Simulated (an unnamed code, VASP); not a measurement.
## InGe7Sb16Te32: VASP beside the unnamed code

```xyz
56
Lattice="12.2383 0.0000 0.0000 0.0000 12.2383 0.0000 -6.1192 -6.1192 12.1028" Properties=species:S:1:pos:R:3 pbc="T T T"
In   -0.8589    0.0322   -1.0893
Ge   -2.3538   -3.2893    5.3885
Ge    3.7184   -3.1874    6.1711
Ge    6.1690    0.6337   -0.8923
Ge   -3.0410    2.9297    6.4134
Ge   -0.0736    5.4223   -0.0175
Ge    5.3033    7.1856    0.0803
Ge    3.2709    3.2585    5.7039
Sb   -1.0280   -0.8121    6.4020
Sb    3.7541    3.0224   -0.5638
Sb    9.8570    2.9946    1.4596
Sb    5.3973    0.3322    5.9439
Sb    3.5012    9.5315    0.4853
Sb   -0.5276    5.2672    5.8424
Sb    6.0162    6.4795    5.2431
Sb   10.5879   10.1217    1.0143
Sb    1.3095    1.5679    2.8004
Sb    0.6226   -3.2948    8.2137
Sb    6.8545   -3.4295    8.7399
Sb    8.7299    0.3043    3.6711
Sb   -0.1839    3.1423    9.1887
Sb    2.5769    6.3169    3.0293
Sb    9.2007    6.2269    2.8223
Sb    6.0722    2.4228    9.9579
Te    0.5042    2.6483   -0.1446
Te   -3.8476    0.2586    6.5681
Te    2.5274    0.5939    5.3732
Te    6.5704    3.5699   -1.0750
Te   -3.1208    6.3608    6.0171
Te    0.6733    8.3458    0.6784
Te    6.3695   10.0870   -0.2428
Te    3.2697    6.2824    5.9587
Te    0.1696   -1.3177    3.9135
Te   -2.5924   -3.1108    8.6901
Te    3.1749   -1.9076    8.4536
Te    5.9649    0.2500    3.1490
Te   -3.0158    3.5521    9.2550
Te    0.0184    4.6636    3.0624
Te    6.3619    5.7436    2.2104
Te    3.2673    2.6066   10.9315
Te   -0.4671    1.9764    5.9480
Te   -3.1445   -0.3368   11.9286
Te    3.2528   -0.6894   12.0743
Te    5.8215    3.1554    6.7103
Te   -4.0196    5.9691   12.5864
Te    0.1954    8.0196    4.9852
Te    6.4460    9.4196    5.9565
Te    2.4682    6.6384   12.5095
Te    0.3370    0.3644    9.9165
Te    3.6790    3.4982    2.9700
Te    7.9692    3.2441    3.5775
Te    5.9747   -0.3348    9.2790
Te    3.6000    9.4174    3.3595
Te    1.0048    6.1512    8.7200
Te    6.2782    6.0166    8.1675
Te    8.5571    9.2495    2.9411
```

Alike in both runs: task single point; functional PBE; k mesh 1 × 1 × 1; occupations gaussian, width 0.05 eV; collinear spin.

|  | VASP | unnamed code |
| --- | --- | --- |
| version | VASP 6.6.1 | unnamed code |
| potentials or method | VASP PAW PBE potentials, release 64 (In_d, Ge_d, Sb, Te) | scalar-relativistic, plane waves, PAW |
| plane-wave cutoff (eV) | 410 | 420 |
| valence electrons in the cell | 383 | 863 |

The unnamed code gave:

| Property | Result |
| --- | --- |
| rms of the force components (eV/Å) | 0.023 |
| net moment per atom (μB) | 0.00 |

Question: Estimate VASP's values.

Answer: rms of the force components (eV/Å): 0.026; net moment per atom (μB): 0.00.

Atom by atom the forces differ by 0.012 eV/Å (rms over components). VASP's potentials hold 383 valence electrons a cell and the unnamed code's 863, so a difference there can come from the potentials and not from the codes. The unnamed code's warnings: seeded moment not kept.

Neither program's run includes spin-orbit coupling.

Cost of the runs:

- unnamed code: 112 s of wall time on 8 threads of an Arm Neoverse V1, started by `dft run input.yaml --threads 8 --pin off --max-ram 16384MiB --backend cpu --events-out ev --progress --plain --runs-dir out`.

Each time is that of a single run on a host shared with other jobs, which can slow it. A time includes anything else that the run computed. The unnamed code was a development build. These times show the scale of the cost.
